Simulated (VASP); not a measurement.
Crystal: Fe3PdC.

```
Pd C Fe
1.0
     3.85525    0.00000    0.00000
     0.00000    3.85525    0.00000
     0.00000    0.00000    3.85525
Pd C Fe
1 1 3
Direct
  0.00000 0.00000 0.00000
  0.50000 0.50000 0.50000
  0.50000 0.50000 0.00000
  0.50000 0.00000 0.50000
  0.00000 0.50000 0.50000
```

| Item | Value |
| --- | --- |
| Program | VASP 6.6.1 |
| Task | relaxation of cell and atoms |
| Functional | PBE |
| Potentials or basis | VASP PAW PBE potentials, release 64 (Pd, C, Fe) |
| Cutoff | 600 eV |
| k mesh | 10 × 10 × 10 |
| Occupations | gaussian, width 0.1 eV |
| Spin | no spin polarisation |

At the start: pressure -14.9 GPa; volume 11.46 Å³/atom.

Question: How do energy, volume and symmetry change on relaxing?

Answer: Over 4 steps the energy falls by 38.0 meV/atom and the volume is 10.69 Å³/atom (-6.7 %); space group Pm-3m (No. 221, to 0.1 Å) before and after.

Step by step:
```
step  energy change (eV)  largest force (eV/Å)  pressure (GPa)  volume (Å³)
   1              0.0000                0.0000          -14.86        57.30
   2              0.1694                0.0000           27.64        48.93
   3             -0.1900                0.0000           -0.34        53.54
   4             -0.1901                0.0000           -0.01        53.47
```

Final structure:
```
CELL_PARAMETERS angstrom
3.76736 0.00000 0.00000
0.00000 3.76736 0.00000
0.00000 0.00000 3.76736
ATOMIC_POSITIONS crystal
Pd 0.00000 0.00000 0.00000
C 0.50000 0.50000 0.50000
Fe 0.50000 0.50000 0.00000
Fe 0.50000 0.00000 0.50000
Fe 0.00000 0.50000 0.50000
```

Caveat: the run has no spin polarisation.

The PBE cell relaxation behind this (5 atoms in its input) took 6.5 min of wall time on one MPI rank of Intel Xeon 8259CL. Command: `mpirun -np 1 vasp_std > vasp.out`. The host was shared with other jobs.
